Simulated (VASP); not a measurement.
# BN (P6_3mc) in VASP: further runs

Runs on BN. Level: r2SCAN. Tasks: single point.

Program: VASP 6.6.1. These are calculated values, not measurements. Logs are shortened: lines on timing, memory, paths and dates and some standing lists are left out, and cuts for length are marked.

## 1. The cell of the first run

The structure is hexagonal, space group P6_3mc (No. 186). The conventional cell has a = 2.554 Å, b = 2.554 Å, c = 4.227 Å, α = 90.00°, β = 90.00°, γ = 120.00°. B (site symmetry 3m) has 4 N at 1.57 to 1.58 Å within 2.1 Å. Within 2.1 Å of N (site symmetry 3m) lie 4 B at 1.57 to 1.58 Å.

## 2. Single point, r2SCAN

POSCAR reads:

```
BN
1.0
    2.5539396017      0.0000000000      0.0000000000
   -1.2769698009      2.2117765748      0.0000000000
    0.0000000000      0.0000000000      4.2268550000
B N
2 2
Direct
    0.6666666700      0.3333333300      0.9997240000
    0.3333333300      0.6666666700      0.4997240000
    0.6666666700      0.3333333300      0.6252760000
    0.3333333300      0.6666666700      0.1252760000
```

INCAR.step1 reads:

```
PREC = Accurate
ENCUT = 660
ISMEAR = 0
SIGMA = 0.1
LREAL = False
LASPH = True
NELM = 120
NBANDS = 16
GGA = PE
ALGO = Normal
EDIFF = 1E-5
LWAVE = True
LCHARG = False
GGA_COMPAT = False
```

INCAR.step2 reads:

```
PREC = Accurate
ENCUT = 660
EDIFF = 1E-6
ISMEAR = 0
SIGMA = 0.1
LREAL = False
LASPH = True
NELM = 120
ALGO = Normal
ISIF = 2
LWAVE = False
LCHARG = False
METAGGA = R2SCAN
LMIXTAU = True
NBANDS = 16
ISTART = 1
GGA_COMPAT = False
```

KPOINTS reads:

```
regular mesh
0
Gamma
  12 12 4
```

Potentials or basis: VASP PAW PBE potentials, release 64 (B, N).

Started as:

```
$ cat potpaw_PBE.64/B/POTCAR potpaw_PBE.64/N/POTCAR > POTCAR
$ cp INCAR.step1 INCAR
$ mpirun -np 1 vasp_std > vasp.out
$ cp INCAR.step2 INCAR
$ mpirun -np 1 vasp_std > vasp.out
```

OUTCAR:

```text
PREC = Accurate
   ENCUT = 660
   EDIFF = 1E-6
   ISMEAR = 0
   LREAL = False
   LASPH = True
   NELM = 120
   ISIF = 2
   METAGGA = R2SCAN
   ISTART = 1

 ion  position               nearest neighbor table
   1  0.667  0.333  1.000-   4 1.57   4 1.57   4 1.57   3 1.58
   2  0.333  0.667  0.500-   3 1.57   3 1.57   3 1.57   4 1.58
   3  0.667  0.333  0.625-   2 1.57   2 1.57   2 1.57   1 1.58
   4  0.333  0.667  0.125-   1 1.57   1 1.57   1 1.57   2 1.58

  LATTYP: Found a hexagonal cell.
 ALAT       =     2.5539396017
 C/A-ratio  =     1.6550332659

  Lattice vectors:

 A1 = (   2.5539396017,   0.0000000000,   0.0000000000)
 A2 = (  -1.2769698009,   2.2117765748,   0.0000000000)
 A3 = (   0.0000000000,   0.0000000000,   4.2268550000)

Analysis of symmetry for initial positions (statically):
=====================================================================
 Subroutine PRICEL returns:
 Original cell was already a primitive cell.

 Routine SETGRP: Setting up the symmetry group for a
 hexagonal supercell.

 Subroutine GETGRP returns: Found 12 space group operations
 (whereof  6 operations were pure point group operations)
 out of a pool of 24 trial point group operations.

The static configuration has the point symmetry C_3v.
 The point group associated with its full space group is C_6v.

Analysis of symmetry for dynamics (positions and initial velocities):
=====================================================================
 Subroutine PRICEL returns:
 Original cell was already a primitive cell.

 Routine SETGRP: Setting up the symmetry group for a
 hexagonal supercell.

 Subroutine GETGRP returns: Found 12 space group operations
 (whereof  6 operations were pure point group operations)
 out of a pool of 24 trial point group operations.

The dynamic configuration has the point symmetry C_3v.
 The point group associated with its full space group is C_6v.

 Subroutine INISYM returns: Found 12 space group operations
 (whereof  6 operations are pure point group operations),
 and found     1 'primitive' translations

----------------------------------------------------------------------------------------

                                     Primitive cell

  volume of cell :      23.8764

  direct lattice vectors                    reciprocal lattice vectors
     2.553939602  0.000000000  0.000000000     0.391551938  0.226062617  0.000000000
    -1.276969801  2.211776575  0.000000000     0.000000000  0.452125233  0.000000000
     0.000000000  0.000000000  4.226855000     0.000000000  0.000000000  0.236582518

  length of vectors
     2.553939602  2.553939602  4.226855000     0.452125233  0.452125233  0.236582518

  position of ions in fractional coordinates (direct lattice)
     0.666666670  0.333333330  0.999724000
     0.333333330  0.666666670  0.499724000
     0.666666670  0.333333330  0.625276000
     0.333333330  0.666666670  0.125276000

  ion indices of the primitive-cell ions
   primitive index   ion index
                 1           1
                 2           2
                 3           3
                 4           4

----------------------------------------------------------------------------------------

 KPOINTS: regular mesh

Automatic generation of k-mesh.
 Grid dimensions read from file:
 generate k-points for:   12   12    4

 Generating k-lattice:

  Cartesian coordinates                     Fractional coordinates (reciprocal lattice)
     0.032629328  0.018838551  0.000000000     0.083333333  0.000000000  0.000000000
     0.000000000  0.037677103  0.000000000     0.000000000  0.083333333  0.000000000
     0.000000000  0.000000000  0.059145630     0.000000000  0.000000000  0.250000000

  Length of vectors
     0.037677103  0.037677103  0.059145630

  Shift w.r.t. Gamma in fractional coordinates (k-lattice)
     0.000000000  0.000000000  0.000000000

 Subroutine IBZKPT returns following result:
 ===========================================

 Found     57 irreducible k-points:

 Following reciprocal coordinates:
            Coordinates               Weight
  0.000000  0.000000  0.000000      1.000000
  0.083333  0.000000  0.000000      6.000000
  0.166667  0.000000  0.000000      6.000000
  0.250000  0.000000  0.000000      6.000000
  0.333333  0.000000  0.000000      6.000000
  0.416667  0.000000  0.000000      6.000000
[... 16 lines left out ...]
  0.250000  0.000000  0.250000     12.000000
  0.333333  0.000000  0.250000     12.000000
 [... further k-points ...]
   k-points           NKPTS =     57   k-points in BZ     NKDIM =     57   number of bands    NBANDS=     16
   number of dos      NEDOS =    301   number of ions     NIONS =      4
   total plane-waves  NPLWV =  20736
   dimension x,y,z NGX =    24 NGY =   24 NGZ =   36
   dimension x,y,z NGXF=    48 NGYF=   48 NGZF=   72
   ions per type =               2   2
   NGX,Y,Z   is equivalent  to a cutoff of  15.62, 15.62, 14.16 a.u.
   NGXF,Y,Z  is equivalent  to a cutoff of  31.25, 31.25, 28.32 a.u.
 SYSTEM =  unknown system
   PREC   = accura    normal or accurate (medium, high low for compatibility)
   ISTART =      1    job   : 0-new  1-cont  2-samecut
   ICHARG =      0    charge: 1-file 2-atom 10-const
   ISPIN  =      1    spin polarized calculation?
   LNONCOLLINEAR =      F non collinear calculations
   LSORBIT =      F    spin-orbit coupling
   LASPH  =      T    aspherical Exc in radial PAW
   ENCUT  =  660.0 eV  48.51 Ry    6.96 a.u.   5.35  5.35  8.85*2*pi/ulx,y,z
   NELM   =    120;   NELMIN=  2; NELMDL=  0     # of ELM steps
   EDIFF  = 0.1E-05   stopping-criterion for ELM
   LREAL  =      F    real-space projection
   EDIFFG = 0.1E-04   stopping-criterion for IOM
   NSW    =      0    number of steps for IOM
   IBRION =     -1    ionic relax: 0-MD 1-quasi-New 2-CG
   NFREE  =      0    steps in history (QN), initial steepest desc. (CG)
   ISIF   =      2    stress and relaxation
   ISYM   =      2    0-nonsym 1-usesym 2-fastsym
   POTIM  = 0.5000    time-step for ionic-motion
   TEBEG  =    0.0;   TEEND  =   0.0 temperature during run
   PSTRESS=    0.0 pullay stress
   NELECT =      16.0000    total number of electrons
   NUPDOWN=      -1.0000    fix difference up-down
   EMIN   =  10.00;   EMAX   =-10.00  energy-range for DOS
   EFERMI =   0.00;   METHOD = LEGACY
   ISMEAR =     0;   SIGMA  =   0.10  broadening in eV -4-tet -1-fermi 0-gaus
   EFERMI_NEDOS =   21; number of points for ismear=-14 and -15
   IALGO  =     38    algorithm
   IMIX   =      4    mixing-type and parameters
     AMIX     =   0.40;   BMIX     =  1.00
     AMIX_MAG =   1.60;   BMIX_MAG =  1.00
  volume/ion in A,a.u.               =       5.97        40.28
  Fermi-wavevector in a.u.,A,eV,Ry     =   1.432600  2.707222 27.923836  2.052344
  Thomas-Fermi vector in A             =   2.552210
   LORBIT       =      0    0 simple, 1 ext, 2 COOP (PROOUT), +10 PAW based schemes
   METAGGA = R2SCAN    functional components
   LHFCALC =     F    Hartree Fock is set to
   AEXX    =    0.0000 exact exchange contribution
   IVDW    =     0    specifies the selected vdW correction
   LEPSILON=     F    determine dielectric tensor
   LRPA    =     F    only Hartree local field effects (RPA)
 non-spin polarized calculation
 Gauss-broadening in eV      SIGMA  =   0.10
  energy-cutoff  :      660.00
  volume of cell :       23.88
 maximum number of plane-waves:       941
 NGX is ok and might be reduce to    24

 number of electron      16.0000001 magnetization

 Free energy of the ion-electron system (eV)
  ---------------------------------------------------
  ext. energy  EPLUGINS =         0.00000000
  ---------------------------------------------------
  free energy    TOTEN  =       -38.27074740 eV

  energy without entropy =      -38.27074740  energy(sigma->0) =      -38.27074740

 E-fermi :   7.7219     XC(G=0): -13.5798

 val. band max:        7.2752413756   @ k =   0.0000   0.0000   0.0000
 cond. band min:      12.9983683449   @ k =   0.3333   0.3333   0.0000
 fundamental gap:      5.7231269692
 Fermi energy:         7.7218627614

 k-point     1 :       0.0000    0.0000    0.0000
  band No.  band energies     occupation
      1     -14.0747      2.00000
      2      -9.8994      2.00000
      3      -3.9422      2.00000
      4       5.0953      2.00000
      5       5.0953      2.00000
      6       6.9967      2.00000
[... 8 lines left out ...]
     15      19.9449      0.00000
     16      24.5425      0.00000

 k-point     2 :       0.0833    0.0000    0.0000
  band No.  band energies     occupation
      1     -13.9195      2.00000
      2      -9.7810      2.00000
      3      -3.7879      2.00000
      4       4.3755      2.00000
      5       4.8052      2.00000
      6       6.6721      2.00000
[... 8 lines left out ...]
     15      20.4110      0.00000
     16      24.2773      0.00000

 k-point     3 :       0.1667    0.0000    0.0000
  band No.  band energies     occupation
      1     -13.4593      2.00000
      2      -9.4431      2.00000
      3      -3.3312      2.00000
      4       2.6493      2.00000
      5       4.1230      2.00000
      6       5.1912      2.00000
[... 8 lines left out ...]
     15      21.6269      0.00000
     16      23.5120      0.00000

 k-point     4 :       0.2500    0.0000    0.0000
  band No.  band energies     occupation
      1     -12.7136      2.00000
      2      -8.9516      2.00000
      3      -2.5944      2.00000
      4       0.6128      2.00000
      5       3.3450      2.00000
      6       3.3574      2.00000
[... 8 lines left out ...]
     15      23.2070      0.00000
     16      23.6278      0.00000

 k-point     5 :       0.3333    0.0000    0.0000
  band No.  band energies     occupation
      1     -11.7291      2.00000
      2      -8.4767      2.00000
      3      -1.6336      2.00000
      4      -1.2027      2.00000
      5       1.5088      2.00000
      6       2.7121      2.00000
[... 8 lines left out ...]
     15      24.0201      0.00000
     16      24.7433      0.00000

 k-point     6 :       0.4167    0.0000    0.0000
  band No.  band energies     occupation
      1     -10.6322      2.00000
      2      -8.3609      2.00000
      3      -2.3044      2.00000
      4      -0.6573      2.00000
      5       0.0601      2.00000
      6       2.2925      2.00000
[... 8 lines left out ...]
     15      24.4835      0.00000
     16      25.8532      0.00000
[... 267 lines left out ...]
 k-point    21 :       0.0833    0.0000    0.2500
  band No.  band energies     occupation
      1     -13.5391      2.00000
      2     -10.8380      2.00000
      3      -2.0633      2.00000
      4       4.6533      2.00000
      5       4.9715      2.00000
      6       5.0850      2.00000
[... 8 lines left out ...]
     15      19.7433      0.00000
     16      23.4803      0.00000

 k-point    22 :       0.1667    0.0000    0.2500
  band No.  band energies     occupation
      1     -13.0851      2.00000
      2     -10.4502      2.00000
      3      -1.7181      2.00000
      4       2.9830      2.00000
      5       4.1910      2.00000
      6       4.4241      2.00000
[... 8 lines left out ...]
     15      20.9283      0.00000
     16      23.3196      0.00000

 k-point    23 :       0.2500    0.0000    0.2500
  band No.  band energies     occupation
      1     -12.3519      2.00000
      2      -9.8563      2.00000
      3      -1.3178      2.00000
      4       1.1425      2.00000
      5       2.4597      2.00000
      6       3.6758      2.00000
[... 8 lines left out ...]
     15      22.4394      0.00000
     16      23.6388      0.00000

 k-point    24 :       0.3333    0.0000    0.2500
  band No.  band energies     occupation
      1     -11.3924      2.00000
      2      -9.1833      2.00000
      3      -1.7544      2.00000
      4       0.2142      2.00000
      5       0.8365      2.00000
      6       3.0414      2.00000
[... 8 lines left out ...]
     15      23.8495      0.00000
     16      24.6609      0.00000

 [... further k-points ...]

------------------------ aborting loop because EDIFF is reached ----------------------------------------

  FORCE on cell =-STRESS in cart. coord.  units (eV):
  Direction    XX          YY          ZZ          XY          YZ          ZX
  --------------------------------------------------------------------------------------
  -------------------------------------------------------------------------------------
  Total       -0.5045526     -0.5045526     -0.6039213      0.0000000      0.0000000      0.0000000
  in kB      -33.8569473    -33.8569473    -40.5248757      0.0000000      0.0000000      0.0000000
  external PRESSURE =     -36.0795901 kB  Pullay stress =       0.0000000 kB

 VOLUME and BASIS-vectors are now :
 -----------------------------------------------------------------------------
  energy-cutoff  :      660.00
  volume of cell :       23.88
      direct lattice vectors                 reciprocal lattice vectors
     2.553939602  0.000000000  0.000000000     0.391551938  0.226062617  0.000000000
    -1.276969801  2.211776575  0.000000000     0.000000000  0.452125233  0.000000000
     0.000000000  0.000000000  4.226855000     0.000000000  0.000000000  0.236582518

 POSITION                                       TOTAL-FORCE (eV/Angst)
 -----------------------------------------------------------------------------------
      1.27697      0.73726      4.22569        -0.000000      0.000000      0.021705
     -0.00000      1.47452      2.11226        -0.000000     -0.000000      0.021705
      1.27697      0.73726      2.64295         0.000000      0.000000     -0.021705
     -0.00000      1.47452      0.52952        -0.000000      0.000000     -0.021705
 -----------------------------------------------------------------------------------
    total drift:                                0.000001     -0.000000     -0.000554

  FREE ENERGIE OF THE ION-ELECTRON SYSTEM (eV)
  ---------------------------------------------------
  free  energy   TOTEN  =       -38.2707473955 eV

  energy  without entropy=      -38.2707473955  energy(sigma->0) =      -38.27074740
```

It took 71 s on 1 thread of Intel Xeon 8481C, shared host; peak memory 0.17 GiB.

Results:

* Free energy: -38.2707 eV
* Pressure: -3.6 GPa
* Largest force: 0.022 eV/Å
* Band gap on the k mesh: 5.72 eV (least direct gap 8.92 eV)

Forces in eV/Å, atoms in the order of the input:
```
B    0.000  0.000  0.022
B    0.000  0.000  0.022
N    0.000  0.000 -0.022
N    0.000  0.000 -0.022
```

Stress tensor (GPa, compression positive):
```
-3.39  0.00  0.00
 0.00 -3.39  0.00
 0.00  0.00 -4.05
```

Caveat: the cell stands under tension; the PAW data sets were made with another functional, which shifts forces and pressure a little.

(Continued in part 2 of 2.)
